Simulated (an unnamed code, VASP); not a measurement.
# B: VASP beside the unnamed code

The input INCAR:

```
SYSTEM = B
PREC     = Accurate       ! precision mode
ENCUT    = 600            ! plane-wave cutoff, eV
EDIFF    = 1E-7           ! SCF threshold, eV
ISMEAR   = 0              ! smearing method
SIGMA    = 0.1            ! smearing width, eV
LREAL    = .False.        ! projectors in reciprocal space
LASPH    = .True.         ! aspherical terms in the spheres
NELM     = 80             ! most SCF steps
ALGO     = Normal         ! electronic algorithm
ISIF     = 3              ! what is computed and relaxed
LWAVE    = .False.        ! write WAVECAR
LCHARG   = .False.        ! write CHGCAR
GGA      = PE             ! functional
IBRION   = 2              ! ionic algorithm
NSW      = 90             ! ionic steps
EDIFFG   = -0.04          ! ionic threshold
```

Contents of KPOINTS:

```
regular mesh
0
Gamma
  6 6 6
  0 0 0
```

File POSCAR:

```
B
1.0
    2.7142770200      1.5670885700      1.6091339000
   -2.7142770200      1.5670885700      1.6091339000
    0.0000000000     -3.1341771400      1.6091339000
B
5
Direct
    0.3295443800      0.3295443800      0.3295443800
    0.6704556200      0.6704556200      0.6704556200
    0.6121795600      0.3878204400      0.0000000000
    0.0000000000      0.6121795600      0.3878204400
    0.3878204400      0.0000000000      0.6121795600
```

Input for the unnamed code:

```yaml
crystal:
  lattice:
    - [2.71427702, 1.56708857, 1.6091339]
    - [-2.71427702, 1.56708857, 1.6091339]
    - [0.0, -3.13417714, 1.6091339]
  atoms:
    - { symbol: B, position: [0.32954438, 0.32954438, 0.32954438] }
    - { symbol: B, position: [0.67045562, 0.67045562, 0.67045562] }
    - { symbol: B, position: [0.61217956, 0.38782044, 0.0] }
    - { symbol: B, position: [0.0, 0.61217956, 0.38782044] }
    - { symbol: B, position: [0.38782044, 0.0, 0.61217956] }
basis:
  ecutwfc: 420
kpoints:
  mp_grid: { grid: [6, 6, 6] }
hamiltonian:
  xc: pbe
scf:
  occupations: { method: gaussian, width: 0.1 }
  lower_state_search: "off"
output:
  forces: true
  stress: true
  eigenvalues: true
relax:
  adjacent_minimum: "off"
  f_tol: 0.04
  max_steps: 70
  cell: { stress_tol: 0.4 }
```

Alike in both runs: task relaxation of cell and atoms; functional PBE; k mesh 6 × 6 × 6; occupations gaussian, width 0.1 eV; no spin polarisation.

```csv
,VASP,unnamed code
version,VASP 6.6.1,unnamed code
potentials or method,"VASP PAW PBE potentials, release 64 (B), cutoff 600 eV","scalar-relativistic, plane waves, PAW"
valence electrons in the cell,15,15
```

```tsv
	VASP	unnamed code	unnamed code less VASP
gap on the k mesh at the Fermi level, each at its own relaxed structure (eV)	none	none	-
relaxed volume (Å³/atom)	6.94	6.94	+0.007
relaxed cell length with the largest relative difference (Å)	3.285	3.287	+0.0015
```

A gap of «none» marks a metal or a gap that the smearing closes.

Noted on VASP's run: the volume moved by over 15 %.

Run times:

- unnamed code: 39 s of wall time on 1 thread of an Intel Xeon at 2.5 GHz (Skylake/Cascade Lake), started by `dft run input.yaml --threads 1 --pin off --max-ram 2560MiB --backend cpu --events-out ev --progress --plain --runs-dir out`.

Each run was timed once on a host shared with other jobs, which can slow it. The unnamed code's time covers its whole relaxation, of 11 steps. The unnamed code was a development build.
